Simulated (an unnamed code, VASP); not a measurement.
# AlP: VASP beside the unnamed code

File INCAR:

```
SYSTEM = AlP
PREC = Accurate
ENCUT = 400
EDIFF = 1E-6
ISMEAR = 0
SIGMA = 0.05
LREAL = .FALSE.
LASPH = .TRUE.
NELM = 120
ALGO = Normal
ISIF = 2
LWAVE = .FALSE.
LCHARG = .TRUE.
LDIPOL = .TRUE.
IDIPOL = 3
DIPOL = 0.5 0.5 0.367
GGA = PE
IVDW = 12
LELF = .TRUE.
LVHAR = .TRUE.
LVACPOTAV = .TRUE.
NBANDS = 16
GGA_COMPAT = .FALSE.
NELMDL = -8
```

Contents of KPOINTS:

```
Automatic mesh
0
G
  9 9 1
  0 0 0
```

File POSCAR:

```
AlP
1.0
    3.9263056458      0.0000000000      0.0000000000
   -1.9631528229      3.4002804323      0.0000000000
    0.0000000000      0.0000000000     17.5175017991
Al P
2 2
Direct
    0.3333333333      0.6666666667      0.2573854966
    0.3333333333      0.8333333333      0.4776652456
    0.6666666667      0.3333333333      0.2568859448
    0.6666666667      0.5000000000      0.4771656938
```

Input for the unnamed code:

```yaml
crystal:
  lattice:
    - [3.9263056458, 0.0, 0.0]
    - [-1.9631528229, 3.4002804323, 0.0]
    - [0.0, 0.0, 17.5175017991]
  atoms:
    - { symbol: Al, position: [0.3333333333, 0.6666666667, 0.2573854966] }
    - { symbol: P, position: [0.6666666667, 0.3333333333, 0.2568859448] }
    - { symbol: Al, position: [0.3333333333, 0.8333333333, 0.4776652456] }
    - { symbol: P, position: [0.6666666667, 0.5, 0.4771656938] }
basis:
  ecutwfc: 420
kpoints:
  mp_grid: { grid: [9, 9, 1] }
hamiltonian:
  xc: pbe
  pseudopotentials: { kind: paw, paw: { folder: soft_1 } }
  dispersion: d3bj
scf:
  occupations: { method: gaussian, width: 0.05 }
output:
  forces: true
  eigenvalues: true
efield:
  axis: 3
  dipole_correction: true
  ramp_width: 0.04
```

Alike in both runs: task single point; functional PBE; dispersion D3(BJ); k mesh 9 × 9 × 1; occupations gaussian, width 0.05 eV; no spin polarisation.

|  | VASP | unnamed code |
| --- | --- | --- |
| version | VASP 6.6.1 | unnamed code |
| potentials or method | VASP PAW PBE potentials, release 64 (Al, P), cutoff 400 eV | scalar-relativistic, plane waves, PAW |
| valence electrons in the cell | 16 | 16 |

```csv
,VASP,unnamed code,unnamed code less VASP
gap on the k mesh at the Fermi level (eV),1.41,1.41,-0.001
least direct gap on the mesh (eV),1.46,1.46,0.000
rms of the force components (eV/Å),0.089,0.089,+0.0002
```

Time and hardware:

- unnamed code: 16 s of wall time on 1 thread of an Arm Neoverse V1, started by `dft run input.yaml --threads 1 --pin off --max-ram 3072MiB --backend cpu --events-out ev --progress --plain --runs-dir out`.

Each time is that of a single run on a shared host, so it is rough. A run may also have computed things that aren't shown. The unnamed code was a development build. These times show the scale of the cost.
